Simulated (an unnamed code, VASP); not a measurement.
# Zr4B: VASP beside the unnamed code

```
Zr B
1.0
     3.66409    0.00000    0.00000
    -1.83204    3.17319    0.00000
     0.00000    0.00000    6.57125
Zr B
4 1
Direct
  0.00000 0.00000 0.82442
  0.00000 0.00000 0.17558
  0.33333 0.66667 0.00000
  0.66667 0.33333 0.00000
  0.00000 0.00000 0.50000
```

Alike in both runs: task relaxation of cell and atoms; functional PBE; k mesh 6 × 6 × 4; occupations gaussian, width 0.1 eV; no spin polarisation.

|  | VASP | unnamed code |
| --- | --- | --- |
| version | VASP 6.6.1 | unnamed code |
| potentials or method | VASP PAW PBE potentials, release 64 (Zr_sv, B), cutoff 600 eV | scalar-relativistic, plane waves, PAW |
| valence electrons in the cell | 51 | 51 |

```csv
,VASP,unnamed code,unnamed code less VASP
"gap on the k mesh at the Fermi level, each at its own relaxed structure (eV)",none,none,-
relaxed volume (Å³/atom),31.70,31.98,+0.274
relaxed cell length with the largest relative difference (Å),4.858,4.883,+0.0243
```

A gap of «none» marks a metal or a gap that the smearing closes.

Noted on VASP's run: the volume moved by over 15 %.

Cost of the runs:

- unnamed code: 85 s of wall time on 1 thread of an Intel Xeon Platinum 8259CL (Skylake/Cascade Lake), started by `dft run input.yaml --threads 1 --pin off --max-ram 2560MiB --backend cpu --events-out ev --progress --plain --runs-dir out`.

Each run was timed once on a host shared with other jobs, which can slow it. The unnamed code's time covers its whole relaxation, of 16 steps. The unnamed code was a development build. These times show the scale of the cost.
